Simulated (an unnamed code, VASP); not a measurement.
# Two plane-wave programs on Al3Bi2O

```
Al Bi O
1.0
     4.38923    0.00000    0.00000
    -2.19461    3.80118    0.00000
     0.00000    0.00000    8.41607
Al Bi O
3 2 1
Direct
  0.66667 0.33333 0.41733
  0.66667 0.33333 0.05714
  0.00000 0.00000 0.92419
  0.33333 0.66667 0.65577
  0.33333 0.66667 0.23192
  0.00000 0.00000 0.71365
```

Change from the starting cell: species swapped into the Tb2In3Cu type (P3m1, No. 156).

Alike in both runs: functional PBE; k mesh 4 × 4 × 3; occupations gaussian, width 0.2 eV; no spin polarisation.

The unnamed code relaxed the structure, and its values are those at the end. VASP's run is a single point on that final structure, the one shown.

```csv
,VASP,unnamed code
version,VASP 6.6.1,unnamed code
potentials or method,"VASP PAW PBE potentials, release 64 (Al, Bi_d, O)","scalar-relativistic, plane waves, PAW"
plane-wave cutoff (eV),520,420
valence electrons in the cell,45,45
```

The unnamed code gave:

* gap on the k mesh at the Fermi level (eV): none
* pressure (GPa): -0.1
* rms of the force components (eV/Å): 0.020

Problem. What did VASP give for the same quantities?

Solution. gap on the k mesh at the Fermi level (eV): none; pressure (GPa): -0.1; rms of the force components (eV/Å): 0.016.

A gap of «none» marks a metal or a gap that the smearing closes.

The k mesh is coarse, so the values compare programs but aren't converged. Spin-orbit coupling is off throughout.

Run times:

|  | unnamed code | VASP |
| --- | --- | --- |
| wall time | 64 s | not given |
| run on | 1 thread | 1 core |
| processor | Arm Neoverse V1 | Intel Xeon 6975P-C (Granite Rapids) |
| launch command | `dft run input.yaml --threads 1 --pin off --max-ram 2560MiB --backend cpu --events-out ev --progress --plain --runs-dir out` | `mpirun -np 1 vasp_std > vasp.out` |

Each time is that of a single run on a host shared with other jobs, which can slow it. The unnamed code's time covers its whole relaxation, of 15 steps. The unnamed code was a development build. These times show the scale of the cost.
